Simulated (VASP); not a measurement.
Wanted: the native input for a VASP 6.6.1 run.

| Property | Result |
| --- | --- |
| Task | single point |
| Functional | PBE |
| Potentials or basis | VASP PAW PBE potentials, release 64 (Zr_sv, O) |
| Cutoff | 600 eV |
| k mesh | 6 × 6 × 2 |
| Occupations | gaussian, width 0.02 eV |
| Spin | no spin polarisation |
| Dipole correction | no |
| Further INCAR settings | ALGO = Normal; EDIFF = 1e-06; NBANDS = 60 |

The structure of ZrO2 lies in POSCAR:

```
ZrO2
1.0
    4.0916665789      0.0000000000      0.0000000000
    0.0000000000      4.0916665789      0.0000000000
    0.0000000000      0.0000000000     10.6635658795
Zr O
4 8
Direct
    0.0000000000      0.0000000000      0.0000000000
    0.0000000000      0.5000000000      0.2500000000
    0.5000000000      0.5000000000      0.5000000000
    0.5000000000      0.0000000000      0.7500000000
    0.5000000000      0.5000000000      0.2988187034
    0.0000000000      0.0000000000      0.2011812966
    0.0000000000      0.5000000000      0.4511812966
    0.0000000000      0.5000000000      0.0488187034
    0.0000000000      0.0000000000      0.7988187034
    0.5000000000      0.5000000000      0.7011812966
    0.5000000000      0.0000000000      0.9511812966
    0.5000000000      0.0000000000      0.5488187034
```

This cell differs from its parent crystal: biaxial strain in the a-b plane: +1.5 %.

These files were run (other wordings do the same):

INCAR

```
SYSTEM = ZrO2
PREC = Accurate
ENCUT = 600
EDIFF = 1E-6
ISMEAR = 0
SIGMA = 0.02
LREAL = .FALSE.
LASPH = .TRUE.
NELM = 120
ALGO = Normal
ISIF = 2
LWAVE = .FALSE.
LCHARG = .TRUE.
GGA = PE
LELF = .TRUE.
LVHAR = .TRUE.
NBANDS = 60
GGA_COMPAT = .FALSE.
```

KPOINTS

```
Automatic mesh
0
G
  6 6 2
  0 0 0
```

Potentials or basis: VASP PAW PBE potentials, release 64 (Zr_sv, O).

Command:

```sh
$ cat potpaw_PBE.64/Zr_sv/POTCAR potpaw_PBE.64/O/POTCAR > POTCAR
$ mpirun -np 1 vasp_std > vasp.out
```

Results of the run:

```yaml
Pressure: -3.2 GPa
Largest_force: 0.192 eV/Å
Band_gap_on_the_k_mesh: 3.75 eV
```

Caveat: the cell differs from its parent crystal (biaxial strain in the a-b plane: +1.5 %); the cell stands under tension.

It took 3.2 min on 1 thread of Oxide Virtual Turin-like Processor, with other jobs on the host, peak memory 0.38 GiB.
